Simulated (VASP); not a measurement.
## Cr3GeSe: single point with PBE

Crystal: Cr3GeSe.

```
Cr Ge Se
1.0
     5.89831    0.00000    0.00000
     0.00000    5.89831    0.00000
     0.00000    0.00000    4.40261
Cr Ge Se
6 2 2
Direct
  0.20410 0.70410 0.06550
  0.70410 0.79590 0.93450
  0.79590 0.29590 0.06550
  0.29590 0.20410 0.93450
  0.00000 0.00000 0.50000
  0.50000 0.50000 0.50000
  0.00000 0.50000 0.54800
  0.50000 0.00000 0.45200
  0.00000 0.00000 0.00000
  0.50000 0.50000 0.00000
```

```yaml
Program: VASP 6.6.1
Task: single point
Functional: PBE
Potentials_or_basis: VASP PAW PBE potentials, release 64 (Cr_pv, Ge_d, Se)
Cutoff: 520 eV
k_mesh: 3 × 3 × 4
Occupations: gaussian, width 0.005 eV
Spin: no spin polarisation
Dipole_correction: no
Further_INCAR_settings: ALGO = Normal; EDIFF = 1e-06; NBANDS = 67; ISYM = 0
```

```json
{
  "Pressure": "6.9 GPa",
  "Largest force": "2.094 eV/Å",
  "Band gap on the k mesh": "zero (bands 56 and 57 overlap by 0.32 eV)"
}
```

Forces in eV/Å, atoms in the order of the input:
```
Cr  -1.117 -1.117  1.374
Cr  -1.117  1.117 -1.374
Cr   1.117  1.117  1.374
Cr   1.117 -1.117 -1.374
Cr   0.000  0.000  0.000
Cr   0.000  0.000  0.000
Ge   0.000  0.000 -0.152
Ge   0.000  0.000  0.152
Se   0.000  0.000  0.000
Se   0.000  0.000  0.000
```

Stress tensor (GPa, compression positive):
```
8.91 0.00 0.00
0.00 8.91 0.00
0.00 0.00 2.97
```

Levels at points of the mesh, in eV from the Fermi level:
| k point | band 52 | band 53 | band 54 | band 55 | band 56 | band 57 | band 58 | band 59 | band 60 | band 61 |
| --- | --- | --- | --- | --- | --- | --- | --- | --- | --- | --- |
| (0.00, 0.00, 0.00) | -0.57 | -0.41 | -0.29 | -0.18 | -0.14 | -0.03 | -0.03 | 0.16 | 0.53 | 0.87 |
| (0.00, 0.00, 0.50) | -0.73 | -0.59 | -0.43 | -0.43 | -0.35 | -0.26 | -0.14 | 0.14 | 0.36 | 0.84 |

It took 5.3 min on 1 thread of Intel(R) Xeon(R) Platinum 8259CL CPU @ 2.50GHz (Skylake/Cascade Lake), with other jobs on the host, peak memory 0.36 GiB.

Caveat: the stress differs along the axes, from 3 to 9 GPa; the run has no spin polarisation; forces of over 1 eV/Å act on the atoms, so gaps and moduli don't describe the material at rest. With open d or f shells a metallic result of PBE can be an artefact of self-interaction; +U or a hybrid may open a gap.
